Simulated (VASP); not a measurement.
# FeGe (P6/mmm) in VASP: a series of runs

The runs below take FeGe through single point, with PBE.

All numbers are computed with VASP 6.6.1; they aren't measurements. Logs are shortened: lines on timing, memory, paths and dates and some standing lists are left out, and cuts for length are marked.

## 1. The cell of the first run

It takes space group P6/mmm (No. 191, hexagonal). Conventional cell: a = 4.927 Å, b = 4.927 Å, c = 3.861 Å, α = 90.00°, β = 90.00°, γ = 120.00°. Fe (site symmetry mmm) has 6 Ge at 2.40 to 2.46 Å and 4 Fe at 2.46 Å within 3.2 Å. Ge (site symmetry 6/mmm) has 6 Fe at 2.46 Å within 3.3 Å. Within 3.2 Å of Ge (site symmetry -6m2) lie 6 Fe at 2.40 Å and 3 Ge at 2.84 Å.

## 2. Single point, PBE (13.53 Å³/atom)

Input file INCAR:

```
SYSTEM = FeGe
PREC = Accurate
ENCUT = 520
EDIFF = 1E-6
ISMEAR = 0
SIGMA = 0.05
LREAL = .False.
LASPH = .True.
NELM = 100
ALGO = Normal
ISIF = 2
LWAVE = .False.
LCHARG = .False.
GGA = PE
NBANDS = 42
```

Input file KPOINTS:

```
Automatic mesh
0
Gamma
  10 10 10
  0 0 0
```

Input file POSCAR:

```
FeGe
1.0
    4.9273321872      0.0000000000      0.0000000000
   -2.4636660936      4.2671948470      0.0000000000
    0.0000000000      0.0000000000      3.8614697394
Fe Ge
3 3
Direct
    0.5000000000      0.0000000000      0.0000000000
    0.5000000000      0.5000000000      0.0000000000
    0.0000000000      0.5000000000      0.0000000000
    0.0000000000      0.0000000000      0.0000000000
    0.3333333333      0.6666666667      0.5000000000
    0.6666666667      0.3333333333      0.5000000000
```

Potentials or basis: VASP PAW PBE potentials, release 64 (Fe, Ge_d).

Started as:

```sh
> cat potpaw_PBE.64/Fe/POTCAR potpaw_PBE.64/Ge_d/POTCAR > POTCAR
> mpirun -np 1 vasp_std > vasp.out
```

OUTCAR:

```text
SYSTEM = FeGe
   PREC = Accurate
   ENCUT = 520
   EDIFF = 1E-6
   ISMEAR = 0
   LREAL = .False.
   LASPH = .True.
   NELM = 100
   ISIF = 2
   GGA = PE

 ion  position               nearest neighbor table
   1  0.500  0.000  0.000-   5 2.40   6 2.40   5 2.40   6 2.40   4 2.46   4 2.46   2 2.46   2 2.46
                             3 2.46   3 2.46
   2  0.500  0.500  0.000-   5 2.40   6 2.40   5 2.40   6 2.40   3 2.46   3 2.46   4 2.46   1 2.46
                             1 2.46   4 2.46
   3  0.000  0.500  0.000-   5 2.40   6 2.40   5 2.40   6 2.40   2 2.46   2 2.46   4 2.46   4 2.46
                             1 2.46   1 2.46
   4  0.000  0.000  0.000-   1 2.46   1 2.46   3 2.46   3 2.46   2 2.46   2 2.46
   5  0.333  0.667  0.500-   3 2.40   3 2.40   1 2.40   1 2.40   2 2.40   2 2.40   6 2.84   6 2.84
                             6 2.84
   6  0.667  0.333  0.500-   3 2.40   3 2.40   1 2.40   1 2.40   2 2.40   2 2.40   5 2.84   5 2.84
                             5 2.84

  LATTYP: Found a hexagonal cell.
 ALAT       =     4.9273321872
 C/A-ratio  =     0.7836836634

  Lattice vectors:

 A1 = (   4.9273321872,   0.0000000000,   0.0000000000)
 A2 = (  -2.4636660936,   4.2671948470,   0.0000000000)
 A3 = (   0.0000000000,   0.0000000000,   3.8614697394)

Analysis of symmetry for initial positions (statically):
=====================================================================
 Subroutine PRICEL returns:
 Original cell was already a primitive cell.

 Routine SETGRP: Setting up the symmetry group for a
 hexagonal supercell.

 Subroutine GETGRP returns: Found 24 space group operations
 (whereof 24 operations were pure point group operations)
 out of a pool of 24 trial point group operations.

The static configuration has the point symmetry D_6h.

Analysis of symmetry for dynamics (positions and initial velocities):
=====================================================================
 Subroutine PRICEL returns:
 Original cell was already a primitive cell.

 Routine SETGRP: Setting up the symmetry group for a
 hexagonal supercell.

 Subroutine GETGRP returns: Found 24 space group operations
 (whereof 24 operations were pure point group operations)
 out of a pool of 24 trial point group operations.

The dynamic configuration has the point symmetry D_6h.

 Subroutine INISYM returns: Found 24 space group operations
 (whereof 24 operations are pure point group operations),
 and found     1 'primitive' translations

----------------------------------------------------------------------------------------

                                     Primitive cell

  volume of cell :      81.1908

  direct lattice vectors                    reciprocal lattice vectors
     4.927332187  0.000000000  0.000000000     0.202949580  0.117172995  0.000000000
    -2.463666094  4.267194847  0.000000000     0.000000000  0.234345990  0.000000000
     0.000000000  0.000000000  3.861469739     0.000000000  0.000000000  0.258968752

  length of vectors
     4.927332187  4.927332187  3.861469739     0.234345990  0.234345990  0.258968752

  position of ions in fractional coordinates (direct lattice)
     0.500000000  0.000000000  0.000000000
     0.500000000  0.500000000  0.000000000
     0.000000000  0.500000000  0.000000000
     0.000000000  0.000000000  0.000000000
     0.333333333  0.666666667  0.500000000
     0.666666667  0.333333333  0.500000000

  ion indices of the primitive-cell ions
   primitive index   ion index
                 1           1
                 2           2
                 3           3
                 4           4
                 5           5
                 6           6

----------------------------------------------------------------------------------------

 KPOINTS: Automatic mesh

Automatic generation of k-mesh.
 Grid dimensions read from file:
 generate k-points for:   10   10   10

 Generating k-lattice:

  Cartesian coordinates                     Fractional coordinates (reciprocal lattice)
     0.020294958  0.011717299  0.000000000     0.100000000  0.000000000  0.000000000
     0.000000000  0.023434599  0.000000000     0.000000000  0.100000000  0.000000000
     0.000000000  0.000000000  0.025896875     0.000000000  0.000000000  0.100000000

  Length of vectors
     0.023434599  0.023434599  0.025896875

  Shift w.r.t. Gamma in fractional coordinates (k-lattice)
     0.000000000  0.000000000  0.000000000

 Subroutine IBZKPT returns following result:
 ===========================================

 Found     84 irreducible k-points:

 Following reciprocal coordinates:
            Coordinates               Weight
  0.000000  0.000000  0.000000      1.000000
  0.100000 -0.000000  0.000000      6.000000
  0.200000 -0.000000  0.000000      6.000000
  0.300000  0.000000  0.000000      6.000000
  0.400000 -0.000000  0.000000      6.000000
  0.500000 -0.000000  0.000000      3.000000
[... 16 lines left out ...]
  0.300000  0.100000  0.100000     24.000000
  0.400000  0.100000  0.100000     24.000000
 [... further k-points ...]
   k-points           NKPTS =     84   k-points in BZ     NKDIM =     84   number of bands    NBANDS=     42
   number of dos      NEDOS =    301   number of ions     NIONS =      6
   total plane-waves  NPLWV =  48000
   dimension x,y,z NGX =    40 NGY =   40 NGZ =   30
   dimension x,y,z NGXF=    80 NGYF=   80 NGZF=   60
   ions per type =               3   3
   NGX,Y,Z   is equivalent  to a cutoff of  13.50, 13.50, 12.92 a.u.
   NGXF,Y,Z  is equivalent  to a cutoff of  26.99, 26.99, 25.83 a.u.
 SYSTEM =  FeGe
   PREC   = accura    normal or accurate (medium, high low for compatibility)
   ISTART =      0    job   : 0-new  1-cont  2-samecut
   ICHARG =      2    charge: 1-file 2-atom 10-const
   ISPIN  =      1    spin polarized calculation?
   LNONCOLLINEAR =      F non collinear calculations
   LSORBIT =      F    spin-orbit coupling
   LASPH  =      T    aspherical Exc in radial PAW
   ENCUT  =  520.0 eV  38.22 Ry    6.18 a.u.   9.16  9.16  7.18*2*pi/ulx,y,z
   NELM   =    100;   NELMIN=  2; NELMDL= -5     # of ELM steps
   EDIFF  = 0.1E-05   stopping-criterion for ELM
   LREAL  =      F    real-space projection
   EDIFFG = 0.1E-04   stopping-criterion for IOM
   NSW    =      0    number of steps for IOM
   IBRION =     -1    ionic relax: 0-MD 1-quasi-New 2-CG
   NFREE  =      0    steps in history (QN), initial steepest desc. (CG)
   ISIF   =      2    stress and relaxation
   ISYM   =      2    0-nonsym 1-usesym 2-fastsym
   POTIM  = 0.5000    time-step for ionic-motion
   TEBEG  =    0.0;   TEEND  =   0.0 temperature during run
   PSTRESS=    0.0 pullay stress
   NELECT =      66.0000    total number of electrons
   NUPDOWN=      -1.0000    fix difference up-down
   EMIN   =  10.00;   EMAX   =-10.00  energy-range for DOS
   EFERMI =   0.00;   METHOD = LEGACY
   ISMEAR =     0;   SIGMA  =   0.05  broadening in eV -4-tet -1-fermi 0-gaus
   EFERMI_NEDOS =   21; number of points for ismear=-14 and -15
   IALGO  =     38    algorithm
   IMIX   =      4    mixing-type and parameters
     AMIX     =   0.40;   BMIX     =  1.00
     AMIX_MAG =   1.60;   BMIX_MAG =  1.00
  volume/ion in A,a.u.               =      13.53        91.32
  Fermi-wavevector in a.u.,A,eV,Ry     =   1.527873  2.887261 31.761370  2.334395
  Thomas-Fermi vector in A             =   2.635709
   LORBIT       =      0    0 simple, 1 ext, 2 COOP (PROOUT), +10 PAW based schemes
   GGA     = PE    functional components
   LHFCALC =     F    Hartree Fock is set to
   AEXX    =    0.0000 exact exchange contribution
   IVDW    =     0    specifies the selected vdW correction
   LEPSILON=     F    determine dielectric tensor
   LRPA    =     F    only Hartree local field effects (RPA)
 non-spin polarized calculation
 Gauss-broadening in eV      SIGMA  =   0.05
  energy-cutoff  :      520.00
  volume of cell :       81.19
 maximum number of plane-waves:      2206
 NGX is ok and might be reduce to    40
   NGX = 19   NGY = 19   NGZ = 15

 number of electron      65.9999997 magnetization

 Free energy of the ion-electron system (eV)
  ---------------------------------------------------
  ext. energy  EPLUGINS =         0.00000000
  ---------------------------------------------------
  free energy    TOTEN  =       -38.30541846 eV

  energy without entropy =      -38.28659390  energy(sigma->0) =      -38.29600618

 E-fermi :   7.3444     XC(G=0): -12.4217

 val. band max:        7.3417133566   @ k =   0.0000   0.0000   0.1000
 cond. band min:       7.3450829150   @ k =   0.3000   0.1000   0.1000
 fundamental gap:      0.0033695583
 Fermi energy:         7.3444254424

 k-point     1 :       0.0000    0.0000    0.0000
  band No.  band energies     occupation
      1     -17.4475      2.00000
      2     -17.3635      2.00000
      3     -17.3635      2.00000
      4     -17.2165      2.00000
      5     -17.2165      2.00000
      6     -17.1506      2.00000
[... 34 lines left out ...]
     41      12.3594      0.00000
     42      12.3594      0.00000

 k-point     2 :       0.1000   -0.0000    0.0000
  band No.  band energies     occupation
      1     -17.4471      2.00000
      2     -17.3635      2.00000
      3     -17.3634      2.00000
      4     -17.2162      2.00000
      5     -17.2159      2.00000
      6     -17.1540      2.00000
[... 34 lines left out ...]
     41      12.1412      0.00000
     42      12.4066      0.00000

 k-point     3 :       0.2000   -0.0000    0.0000
  band No.  band energies     occupation
      1     -17.4463      2.00000
      2     -17.3635      2.00000
      3     -17.3630      2.00000
      4     -17.2155      2.00000
      5     -17.2142      2.00000
      6     -17.1613      2.00000
[... 34 lines left out ...]
     41      12.1198      0.00000
     42      12.4961      0.00000

 k-point     4 :       0.3000    0.0000    0.0000
  band No.  band energies     occupation
      1     -17.4452      2.00000
      2     -17.3635      2.00000
      3     -17.3625      2.00000
      4     -17.2148      2.00000
      5     -17.2120      2.00000
      6     -17.1686      2.00000
[... 844 lines left out ...]
     41      11.7925      0.00000
     42      12.7360      0.00000

 k-point    23 :       0.3000    0.1000    0.1000
  band No.  band energies     occupation
      1     -17.4440      2.00000
      2     -17.3636      2.00000
      3     -17.3626      2.00000
      4     -17.2142      2.00000
      5     -17.2112      2.00000
      6     -17.1754      2.00000
[... 34 lines left out ...]
     41      11.7057      0.00000
     42      12.6060      0.00000

 k-point    24 :       0.4000    0.1000    0.1000
  band No.  band energies     occupation
      1     -17.4434      2.00000
      2     -17.3636      2.00000
      3     -17.3623      2.00000
      4     -17.2139      2.00000
      5     -17.2100      2.00000
      6     -17.1792      2.00000
[... 34 lines left out ...]
     41      12.1793      0.00000
     42      12.5625      0.00000

 [... further k-points ...]

------------------------ aborting loop because EDIFF is reached ----------------------------------------

  FORCE on cell =-STRESS in cart. coord.  units (eV):
  Direction    XX          YY          ZZ          XY          YZ          ZX
  --------------------------------------------------------------------------------------
  -------------------------------------------------------------------------------------
  Total        3.8446140      3.8446140      3.8266466      0.0000000     -0.0000000      0.0000000
  in kB       75.8676052     75.8676052     75.5130460      0.0000000     -0.0000000      0.0000000
  external PRESSURE =      75.7494188 kB  Pullay stress =       0.0000000 kB

 VOLUME and BASIS-vectors are now :
 -----------------------------------------------------------------------------
  energy-cutoff  :      520.00
  volume of cell :       81.19
      direct lattice vectors                 reciprocal lattice vectors
     4.927332187  0.000000000  0.000000000     0.202949580  0.117172995  0.000000000
    -2.463666094  4.267194847  0.000000000     0.000000000  0.234345990  0.000000000
     0.000000000  0.000000000  3.861469739     0.000000000  0.000000000  0.258968752

 POSITION                                       TOTAL-FORCE (eV/Angst)
 -----------------------------------------------------------------------------------
      2.46367      0.00000      0.00000        -0.000000     -0.000000      0.000000
      1.23183      2.13360      0.00000        -0.000000     -0.000000      0.000000
     -1.23183      2.13360      0.00000        -0.000000     -0.000000      0.000000
      0.00000      0.00000      0.00000        -0.000000     -0.000000      0.000000
     -0.00000      2.84480      1.93073         0.000000      0.000000     -0.000000
      2.46367      1.42240      1.93073        -0.000000     -0.000000      0.000000
 -----------------------------------------------------------------------------------
    total drift:                               -0.000000      0.000000     -0.000000

  FREE ENERGIE OF THE ION-ELECTRON SYSTEM (eV)
  ---------------------------------------------------
  free  energy   TOTEN  =       -38.3054184640 eV

  energy  without entropy=      -38.2865939000  energy(sigma->0) =      -38.29600618
```

Wall time 8.3 min (1 thread of Intel Xeon 8259CL, shared host); peak memory 0.37 GiB.

What came out:

| Item | Value |
| --- | --- |
| Free energy | -38.3054 eV |
| Pressure | 7.6 GPa |
| Band gap on the k mesh | zero (bands 33 and 34 overlap by 0.55 eV) |

Levels at points of the mesh, in eV from the Fermi level:
```csv
k point,band 31,band 32,band 33,band 34,band 35,band 36
"(0.00, 0.00, 0.00)",-0.21,0.00,0.03,0.03,0.96,1.26
"(0.50, 0.00, 0.00)",-0.66,-0.15,0.02,1.52,1.71,1.79
"(0.00, 0.00, 0.50)",-0.63,-0.42,-0.15,-0.15,-0.11,-0.11
"(0.50, 0.00, 0.50)",-0.63,-0.58,-0.14,-0.13,-0.08,0.11
```

Caveat: the cell stands under pressure; the run has no spin polarisation.

## 3. Single point, PBE (13.81 Å³/atom)

This run uses another cell than the first one, of 13.81 Å³/atom.

Input file INCAR:

```
SYSTEM = FeGe
PREC = Accurate ; ENCUT = 520
EDIFF = 1E-6 ; ISMEAR = 0
SIGMA = 0.05 ; LREAL = .FALSE.
LASPH = .TRUE. ; NELM = 80
ALGO = Normal ; ISIF = 2
LWAVE = .FALSE. ; LCHARG = .TRUE.
GGA = PE ; LELF = .TRUE.
LVHAR = .TRUE. ; NBANDS = 42
```

Input file KPOINTS:

```
Automatic mesh
0
G
  10 10 10
  0 0 0
```

POSCAR: that of step 2 with these lines changed.

```diff
@@ -2,5 +2,5 @@
 1.0
-    4.9273321872      0.0000000000      0.0000000000
-   -2.4636660936      4.2671948470      0.0000000000
-    0.0000000000      0.0000000000      3.8614697394
+    4.9603830343      0.0000000000      0.0000000000
+   -2.4801915171      4.2958177202      0.0000000000
+    0.0000000000      0.0000000000      3.8895623351
 Fe Ge
```

Potentials or basis: VASP PAW PBE potentials, release 64 (Fe, Ge_d).

Started as:

```sh
> cat potpaw_PBE.64/Fe/POTCAR potpaw_PBE.64/Ge_d/POTCAR > POTCAR
> mpirun -np 1 vasp_std > vasp.out
```

It took 6.4 min on 1 thread of Intel Xeon 8259CL, shared host; peak memory 0.36 GiB.

The run converged. Its results:

- Free energy: -38.3645 eV
- Pressure: 3.7 GPa
- Band gap on the k mesh: zero (bands 33 and 34 overlap by 0.53 eV)

Levels at points of the mesh, in eV from the Fermi level:
```csv
k point,band 29,band 30,band 31,band 32,band 33,band 34,band 35,band 36,band 37,band 38
"(0.00, 0.00, 0.00)",-1.72,-0.21,-0.21,0.01,0.03,0.03,0.90,1.23,2.35,2.35
"(0.50, 0.00, 0.00)",-1.05,-0.78,-0.65,-0.15,0.02,1.48,1.67,1.71,2.41,2.97
"(0.00, 0.00, 0.50)",-1.49,-0.61,-0.61,-0.39,-0.15,-0.15,-0.10,-0.10,-0.07,1.23
"(0.50, 0.00, 0.50)",-1.37,-1.01,-0.62,-0.57,-0.13,-0.13,-0.08,0.10,0.83,2.02
```

Caveat: the cell stands under pressure; the run has no spin polarisation.

[end of part 1 of 2]
